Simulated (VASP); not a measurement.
Write the native input for VASP 6.6.1 that does the following.

| Item | Value |
| --- | --- |
| Task | single point |
| Functional | LDA |
| Potentials or basis | VASP PAW LDA potentials, release 64 (Rb_sv) |
| Cutoff | 520 eV |
| k mesh | 12 × 12 × 12 |
| Occupations | gaussian, width 0.15 eV |
| Spin | no spin polarisation |
| Dipole correction | no |
| Further INCAR settings | ALGO = Fast; EDIFF = 1e-06; NBANDS = 10 |

The structure of Rb lies in POSCAR:

```
Rb
1.0
   -2.8060000000      2.9638375000      2.9638375000
    2.8060000000     -2.6481625000      2.6481625000
    2.8060000000      2.6481625000     -2.6481625000
Rb
1
Direct
    0.0000000000      0.0000000000      0.0000000000
```

This cell differs from its parent crystal: strain +0.1125 x Voigt [0, 0, 0, 1, 0, 0].

These files were run (other wordings do the same):

INCAR

```
SYSTEM = Rb
ALGO = Fast ; EDIFF = 1E-6
ENCUT = 520 ; GGA = CA
ISIF = 2 ; ISMEAR = 0
LASPH = .True. ; LCHARG = .False.
LREAL = .False. ; LWAVE = .False.
NBANDS = 10 ; NELM = 100
PREC = Accurate ; SIGMA = 0.15
```

KPOINTS

```
k-points
0
Gamma
  12 12 12
  0 0 0
```

Potentials or basis: VASP PAW LDA potentials, release 64 (Rb_sv).

Command:

```console
$ cat potpaw_LDA.64/Rb_sv/POTCAR > POTCAR
$ mpirun -np 1 vasp_std > vasp.out
```

It gave:

```json
{
 "Pressure": "-0.3 GPa",
 "Band gap on the k mesh": "zero (an odd number of electrons rules out a gap without spin polarisation)"
}
```

Caveat: the cell differs from its parent crystal (strain +0.1125 x Voigt [0, 0, 0, 1, 0, 0]).

It took 74 s on 1 thread of Intel(R) Xeon(R) 6975P-C (Granite Rapids), on a shared host, peak memory 0.35 GiB.
